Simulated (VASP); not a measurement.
# MgO (P6_3/mmc) in VASP: relaxation of cell and atoms with LDA

Aim: the relaxation of cell and atoms of MgO with LDA.

Everything below comes from runs of VASP 6.6.1. Logs are shortened: lines on timing, memory, paths and dates and some standing lists are left out, and cuts for length are marked.

### Step 1. The cell of the first run

Symmetry: P6_3/mmc, No. 194, hexagonal system. The conventional cell has a = 3.486 Å, b = 3.486 Å, c = 4.178 Å, α = 90.00°, β = 90.00°, γ = 120.00°. Mg (site symmetry -6m2) has 5 O at 2.01 to 2.09 Å within 2.7 Å. O (site symmetry -6m2) has 5 Mg at 2.01 to 2.09 Å within 2.7 Å.

### Step 2. Relaxation of cell and atoms, LDA

Input file INCAR:

```
SYSTEM = MgO
PREC = Accurate ; ENCUT = 840
EDIFF = 1E-7 ; ISMEAR = 0
SIGMA = 0.01 ; LREAL = .False.
LASPH = .True. ; NELM = 120
ALGO = Normal ; ISIF = 3
LWAVE = .False. ; LCHARG = .False.
IBRION = 2 ; NSW = 80
EDIFFG = -0.01 ; GGA_COMPAT = .False.
NELMIN = 4
```

Input file KPOINTS:

```
Automatic mesh
0
Gamma
  6 6 4
  0 0 0
```

Input file POSCAR:

```
MgO
1.0
    3.4863778600      0.0000000000      0.0000000000
   -1.7431889300      3.0192918000      0.0000000000
    0.0000000000      0.0000000000      4.1780412200
Mg O
2 2
Direct
    0.6666666667      0.3333333333      0.7500000000
    0.3333333333      0.6666666667      0.2500000000
    0.6666666667      0.3333333333      0.2500000000
    0.3333333333      0.6666666667      0.7500000000
```

Potentials or basis: VASP PAW LDA potentials, release 64 (Mg_sv, O).

Command:

```console
$ cat potpaw_LDA.64/Mg_sv/POTCAR potpaw_LDA.64/O/POTCAR > POTCAR
$ mpirun -np 1 vasp_std > vasp.out
```

OUTCAR:

```text
SYSTEM = MgO
   PREC = Accurate
   ENCUT = 840
   EDIFF = 1E-7
   ISMEAR = 0
   LREAL = .False.
   LASPH = .True.
   NELM = 120
   ISIF = 3
   IBRION = 2
   NSW = 80
   EDIFFG = -0.01
   NELMIN = 4

 ion  position               nearest neighbor table
   1  0.667  0.333  0.750-   4 2.01   4 2.01   4 2.01   3 2.09   3 2.09
   2  0.333  0.667  0.250-   3 2.01   3 2.01   3 2.01   4 2.09   4 2.09
   3  0.667  0.333  0.250-   2 2.01   2 2.01   2 2.01   1 2.09   1 2.09
   4  0.333  0.667  0.750-   1 2.01   1 2.01   1 2.01   2 2.09   2 2.09

  LATTYP: Found a hexagonal cell.
 ALAT       =     3.4863778600
 C/A-ratio  =     1.1983902456

  Lattice vectors:

 A1 = (   3.4863778600,   0.0000000000,   0.0000000000)
 A2 = (  -1.7431889300,   3.0192918000,   0.0000000000)
 A3 = (   0.0000000000,   0.0000000000,   4.1780412200)

Analysis of symmetry for initial positions (statically):
=====================================================================
 Subroutine PRICEL returns:
 Original cell was already a primitive cell.

 Routine SETGRP: Setting up the symmetry group for a
 hexagonal supercell.

 Subroutine GETGRP returns: Found 24 space group operations
 (whereof 12 operations were pure point group operations)
 out of a pool of 24 trial point group operations.

The static configuration has the point symmetry D_3d.
 The point group associated with its full space group is D_6h.

Analysis of symmetry for dynamics (positions and initial velocities):
=====================================================================
 Subroutine PRICEL returns:
 Original cell was already a primitive cell.

 Routine SETGRP: Setting up the symmetry group for a
 hexagonal supercell.

 Subroutine GETGRP returns: Found 24 space group operations
 (whereof 12 operations were pure point group operations)
 out of a pool of 24 trial point group operations.

The dynamic configuration has the point symmetry D_3d.
 The point group associated with its full space group is D_6h.

 Subroutine INISYM returns: Found 24 space group operations
 (whereof 12 operations are pure point group operations),
 and found     1 'primitive' translations

----------------------------------------------------------------------------------------

                                     Primitive cell

  volume of cell :      43.9797

  direct lattice vectors                    reciprocal lattice vectors
     3.486377860  0.000000000  0.000000000     0.286830642  0.165601748  0.000000000
    -1.743188930  3.019291800  0.000000000     0.000000000  0.331203496  0.000000000
     0.000000000  0.000000000  4.178041220     0.000000000  0.000000000  0.239346609

  length of vectors
     3.486377860  3.486377865  4.178041220     0.331203497  0.331203496  0.239346609

  position of ions in fractional coordinates (direct lattice)
     0.666666667  0.333333333  0.750000000
     0.333333333  0.666666667  0.250000000
     0.666666667  0.333333333  0.250000000
     0.333333333  0.666666667  0.750000000

  ion indices of the primitive-cell ions
   primitive index   ion index
                 1           1
                 2           2
                 3           3
                 4           4

----------------------------------------------------------------------------------------

 KPOINTS: Automatic mesh

Automatic generation of k-mesh.
 Grid dimensions read from file:
 generate k-points for:    6    6    4

 Generating k-lattice:

  Cartesian coordinates                     Fractional coordinates (reciprocal lattice)
     0.047805107  0.027600291  0.000000000     0.166666667  0.000000000  0.000000000
     0.000000000  0.055200583  0.000000000     0.000000000  0.166666667  0.000000000
     0.000000000  0.000000000  0.059836652     0.000000000  0.000000000  0.250000000

  Length of vectors
     0.055200583  0.055200583  0.059836652

  Shift w.r.t. Gamma in fractional coordinates (k-lattice)
     0.000000000  0.000000000  0.000000000

 Subroutine IBZKPT returns following result:
 ===========================================

 Found     21 irreducible k-points:

 Following reciprocal coordinates:
            Coordinates               Weight
  0.000000  0.000000  0.000000      1.000000
  0.166667  0.000000  0.000000      6.000000
  0.333333  0.000000  0.000000      6.000000
  0.500000  0.000000  0.000000      3.000000
  0.166667  0.166667  0.000000      6.000000
  0.333333  0.166667  0.000000     12.000000
[... 13 lines left out ...]
  0.333333  0.166667  0.500000     12.000000
  0.333333  0.333333  0.500000      2.000000
   k-points           NKPTS =     21   k-points in BZ     NKDIM =     21   number of bands    NBANDS=     20
   number of dos      NEDOS =    301   number of ions     NIONS =      4
   total plane-waves  NPLWV =  51840
   dimension x,y,z NGX =    36 NGY =   36 NGZ =   40
   dimension x,y,z NGXF=    72 NGYF=   72 NGZF=   80
   ions per type =               2   2
   NGX,Y,Z   is equivalent  to a cutoff of  17.17, 17.17, 15.92 a.u.
   NGXF,Y,Z  is equivalent  to a cutoff of  34.33, 34.33, 31.83 a.u.
 SYSTEM =  MgO
   PREC   = accura    normal or accurate (medium, high low for compatibility)
   ISTART =      0    job   : 0-new  1-cont  2-samecut
   ICHARG =      2    charge: 1-file 2-atom 10-const
   ISPIN  =      1    spin polarized calculation?
   LNONCOLLINEAR =      F non collinear calculations
   LSORBIT =      F    spin-orbit coupling
   LASPH  =      T    aspherical Exc in radial PAW
   ENCUT  =  840.0 eV  61.74 Ry    7.86 a.u.   8.24  8.24  9.87*2*pi/ulx,y,z
   NELM   =    120;   NELMIN=  4; NELMDL= -5     # of ELM steps
   EDIFF  = 0.1E-06   stopping-criterion for ELM
   LREAL  =      F    real-space projection
   EDIFFG = -.1E-01   stopping-criterion for IOM
   NSW    =     80    number of steps for IOM
   IBRION =      2    ionic relax: 0-MD 1-quasi-New 2-CG
   NFREE  =      1    steps in history (QN), initial steepest desc. (CG)
   ISIF   =      3    stress and relaxation
   ISYM   =      2    0-nonsym 1-usesym 2-fastsym
   POTIM  = 0.5000    time-step for ionic-motion
   TEBEG  =    0.0;   TEEND  =   0.0 temperature during run
   PSTRESS=    0.0 pullay stress
   NELECT =      32.0000    total number of electrons
   NUPDOWN=      -1.0000    fix difference up-down
   EMIN   =  10.00;   EMAX   =-10.00  energy-range for DOS
   EFERMI =   0.00;   METHOD = LEGACY
   ISMEAR =     0;   SIGMA  =   0.01  broadening in eV -4-tet -1-fermi 0-gaus
   EFERMI_NEDOS =   21; number of points for ismear=-14 and -15
   IALGO  =     38    algorithm
   IMIX   =      4    mixing-type and parameters
     AMIX     =   0.40;   BMIX     =  1.00
     AMIX_MAG =   1.60;   BMIX_MAG =  1.00
  volume/ion in A,a.u.               =      10.99        74.20
  Fermi-wavevector in a.u.,A,eV,Ry     =   1.472451  2.782528 29.498938  2.168111
  Thomas-Fermi vector in A             =   2.587464
   LORBIT       =      0    0 simple, 1 ext, 2 COOP (PROOUT), +10 PAW based schemes
   GGA     = CA    functional components
   LHFCALC =     F    Hartree Fock is set to
   AEXX    =    0.0000 exact exchange contribution
   IVDW    =     0    specifies the selected vdW correction
   LEPSILON=     F    determine dielectric tensor
   LRPA    =     F    only Hartree local field effects (RPA)
 conjugate gradient relaxation of ions
 non-spin polarized calculation
 Gauss-broadening in eV      SIGMA  =   0.01
  energy-cutoff  :      840.00
  volume of cell :       43.98
 maximum number of plane-waves:      2468
 NGX is ok and might be reduce to    36

--------------------------------------- Ionic step        1  -------------------------------------------

 number of electron      32.0000012 magnetization

 Free energy of the ion-electron system (eV)
  ---------------------------------------------------
  ext. energy  EPLUGINS =         0.00000000
  ---------------------------------------------------
  free energy    TOTEN  =       -26.14064051 eV

  energy without entropy =      -26.14064051  energy(sigma->0) =      -26.14064051

------------------------ aborting loop because EDIFF is reached ----------------------------------------

  FORCE on cell =-STRESS in cart. coord.  units (eV):
  Direction    XX          YY          ZZ          XY          YZ          ZX
  --------------------------------------------------------------------------------------
  -------------------------------------------------------------------------------------
  Total       -0.9488087     -0.9488087     -1.0067772      0.0000000      0.0000000     -0.0000000
  in kB      -34.5650332    -34.5650333    -36.6768223      0.0000000      0.0000000     -0.0000000
  external PRESSURE =     -35.2689629 kB  Pullay stress =       0.0000000 kB

 VOLUME and BASIS-vectors are now :
 -----------------------------------------------------------------------------
  energy-cutoff  :      840.00
  volume of cell :       43.98
      direct lattice vectors                 reciprocal lattice vectors
     3.486377860  0.000000000  0.000000000     0.286830642  0.165601748  0.000000000
    -1.743188930  3.019291800  0.000000000     0.000000000  0.331203496  0.000000000
     0.000000000  0.000000000  4.178041220     0.000000000  0.000000000  0.239346609

 POSITION                                       TOTAL-FORCE (eV/Angst)
 -----------------------------------------------------------------------------------
      1.74319      1.00643      3.13353        -0.000000     -0.000000     -0.000000
     -0.00000      2.01286      1.04451         0.000000      0.000000     -0.000000
      1.74319      1.00643      1.04451         0.000000     -0.000000      0.000000
     -0.00000      2.01286      3.13353        -0.000000      0.000000      0.000000
 -----------------------------------------------------------------------------------
    total drift:                                0.000000     -0.000000      0.000000

  FREE ENERGIE OF THE ION-ELECTRON SYSTEM (eV)
  ---------------------------------------------------
  free  energy   TOTEN  =       -26.1406405056 eV
[... 17 lines left out ...]
 VOLUME and BASIS-vectors are now :
 -----------------------------------------------------------------------------
  energy-cutoff  :      840.00
  volume of cell :       42.46
      direct lattice vectors                 reciprocal lattice vectors
     3.446482323  0.000000000 -0.000000000     0.290150915  0.167518709  0.000000000
    -1.723241162  2.984741251  0.000000000     0.000000000  0.335037417  0.000000000
    -0.000000000  0.000000000  4.127309767     0.000000000  0.000000000  0.242288575

 POSITION                                       TOTAL-FORCE (eV/Angst)
 -----------------------------------------------------------------------------------
      1.72324      0.99491      3.09548         0.000000      0.000000      0.000000
     -0.00000      1.98983      1.03183        -0.000000      0.000000      0.000000
      1.72324      0.99491      1.03183        -0.000000      0.000000      0.000000
     -0.00000      1.98983      3.09548         0.000000     -0.000000      0.000000
 -----------------------------------------------------------------------------------
    total drift:                                0.000000     -0.000000      0.000000

  FREE ENERGIE OF THE ION-ELECTRON SYSTEM (eV)
  ---------------------------------------------------
  free  energy   TOTEN  =       -26.1513449776 eV

  energy  without entropy=      -26.1513449776  energy(sigma->0) =      -26.15134498

--------------------------------------- Ionic step        3  -------------------------------------------

 number of electron      32.0000006 magnetization

 Free energy of the ion-electron system (eV)
  ---------------------------------------------------
  ext. energy  EPLUGINS =         0.00000000
  ---------------------------------------------------
  free energy    TOTEN  =       -26.15315751 eV

  energy without entropy =      -26.15315751  energy(sigma->0) =      -26.15315751

 E-fermi :   1.7183     XC(G=0): -11.0137

 val. band max:        1.5883657874   @ k =   0.0000   0.0000   0.0000
 cond. band min:       5.0607246159   @ k =   0.0000   0.0000   0.0000
 fundamental gap:      3.4723588285
 Fermi energy:         1.7183027117

 k-point     1 :       0.0000    0.0000    0.0000
  band No.  band energies     occupation
      1     -69.6254      2.00000
      2     -69.6094      2.00000
      3     -37.1602      2.00000
      4     -37.1353      2.00000
      5     -37.1353      2.00000
      6     -37.1038      2.00000
[... 12 lines left out ...]
     19      13.8665      0.00000
     20      14.0224      0.00000

 k-point     2 :       0.1667    0.0000    0.0000
  band No.  band energies     occupation
      1     -69.6242      2.00000
      2     -69.6104      2.00000
      3     -37.1546      2.00000
      4     -37.1392      2.00000
      5     -37.1381      2.00000
      6     -37.1099      2.00000
[... 462 lines left out ...]
 VOLUME and BASIS-vectors are now :
 -----------------------------------------------------------------------------
  energy-cutoff  :      840.00
  volume of cell :       42.87
      direct lattice vectors                 reciprocal lattice vectors
     3.457313059  0.000000000 -0.000000000     0.289241958  0.166993922  0.000000000
    -1.728656529  2.994120944  0.000000000     0.000000000  0.333987844  0.000000000
    -0.000000000  0.000000000  4.141082209     0.000000000  0.000000000  0.241482769

 POSITION                                       TOTAL-FORCE (eV/Angst)
 -----------------------------------------------------------------------------------
      1.72866      0.99804      3.10581         0.000000      0.000000      0.000000
     -0.00000      1.99608      1.03527        -0.000000     -0.000000      0.000000
      1.72866      0.99804      1.03527         0.000000     -0.000000      0.000000
     -0.00000      1.99608      3.10581        -0.000000      0.000000      0.000000
 -----------------------------------------------------------------------------------
    total drift:                                0.000000     -0.000000      0.000000

  FREE ENERGIE OF THE ION-ELECTRON SYSTEM (eV)
  ---------------------------------------------------
  free  energy   TOTEN  =       -26.1531575056 eV

  energy  without entropy=      -26.1531575056  energy(sigma->0) =      -26.15315751

 reached required accuracy - stopping structural energy minimisation
```

It took 31 s on 1 thread of Intel Xeon 6975P-C (Granite Rapids), shared host; peak memory 0.19 GiB.

Results:

| Property | Result |
| --- | --- |
| Free energy | -26.1532 eV |
| Relaxed volume | 10.72 Å³/atom |
| Relaxed cell | a = 3.457 Å, b = 3.457 Å, c = 4.141 Å, α = 90.00°, β = 90.00°, γ = 120.00° |
| Space group after relaxing (to 0.1 Å) | P6_3/mmc (No. 194) |
| Energy gained by relaxing | 3.1 meV/atom |
| Ionic steps | 3 |
| Pressure after relaxing | 0.0 GPa |
| Band gap on the k mesh | 3.47 eV |

The path:
| step | energy change (eV) | largest force (eV/Å) | pressure (GPa) | volume (Å³) |
| --- | --- | --- | --- | --- |
| 1 | 0.0000 | 0.0000 | -3.53 | 43.98 |
| 2 | -0.0107 | 0.0000 | 1.41 | 42.46 |
| 3 | -0.0125 | 0.0000 | 0.01 | 42.87 |

Final structure:
```
Mg O
1.0
     3.45731    0.00000    0.00000
    -1.72866    2.99412    0.00000
     0.00000    0.00000    4.14108
Mg O
2 2
Direct
  0.66667 0.33333 0.75000
  0.33333 0.66667 0.25000
  0.66667 0.33333 0.25000
  0.33333 0.66667 0.75000
```

Levels at points of the mesh, in eV from the valence-band top:
```tsv
k point	band 14	band 15	band 16	band 17	band 18	band 19
(0.00, 0.00, 0.00)	-0.85	-0.85	0.00	3.47	9.47	12.28
(0.50, 0.00, 0.00)	-2.03	-1.36	-0.54	6.89	9.20	9.75
(0.00, 0.00, 0.50)	-1.35	-1.35	-1.35	6.48	6.48	12.79
(0.50, 0.00, 0.50)	-1.60	-0.87	-0.87	7.24	7.24	12.07
```
